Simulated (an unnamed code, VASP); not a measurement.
**Ru: VASP beside the unnamed code**

The input INCAR:

```
SYSTEM = Ru
PREC     = Accurate       ! precision mode
ENCUT    = 520            ! plane-wave cutoff, eV
EDIFF    = 1E-6           ! SCF threshold, eV
ISMEAR   = 0              ! smearing method
SIGMA    = 0.1            ! smearing width, eV
LREAL    = .FALSE.        ! projectors in reciprocal space
LASPH    = .TRUE.         ! aspherical terms in the spheres
NELM     = 100            ! most SCF steps
ALGO     = Normal         ! electronic algorithm
ISIF     = 2              ! what is computed and relaxed
LWAVE    = .FALSE.        ! write WAVECAR
LCHARG   = .TRUE.         ! write CHGCAR
GGA      = PS             ! functional
LELF     = .TRUE.         ! ELF
LVHAR    = .TRUE.       
NBANDS   = 21             ! bands
```

KPOINTS

```
regular mesh
0
G
  14 14 8
  0 0 0
```

Contents of POSCAR:

```
Ru
1.0
    2.7058000000      0.0000000000      0.0000000000
   -1.3529000000      2.3432920000      0.0000000000
    0.0000000000      0.0000000000      4.2819000000
Ru
2
Direct
    0.2963756868      0.6666666667      0.2500000000
    0.6666666667      0.3333333333      0.7500000000
```

Input for the unnamed code:

```yaml
crystal:
  lattice:
    - [2.7058, 0.0, 0.0]
    - [-1.3529, 2.343292, 0.0]
    - [0.0, 0.0, 4.2819]
  atoms:
    - { symbol: Ru, position: [0.2963756867962648, 0.6666666666666666, 0.25] }
    - { symbol: Ru, position: [0.6666666666666666, 0.3333333333333333, 0.75] }
basis:
  ecutwfc: 420.0
kpoints:
  mp_grid:
    grid: [14, 14, 8]
hamiltonian:
  xc: pbesol
scf:
  occupations:
    method: gaussian
    width: 0.1
output:
  forces: true
```

Alike in both runs: task single point; functional PBEsol; k mesh 14 × 14 × 8; occupations gaussian, width 0.1 eV; no spin polarisation.

```csv
,VASP,unnamed code
version,VASP 6.6.1,unnamed code
potentials or method,"VASP PAW PBE potentials, release 64 (Ru_pv), cutoff 520 eV","plane waves, PAW"
valence electrons in the cell,28,32
```

VASP gave:

| Property | Result |
| --- | --- |
| rms of the force components (eV/Å) | 0.384 |

Q: Which values does the unnamed code return?

A: rms of the force components (eV/Å): 0.383.

VASP's potentials were made for PBE, not for PBEsol. Atom by atom the forces differ by 0.000 eV/Å (rms over components). VASP's potentials hold 28 valence electrons a cell and the unnamed code's 32, so a difference there can come from the potentials and not from the codes.
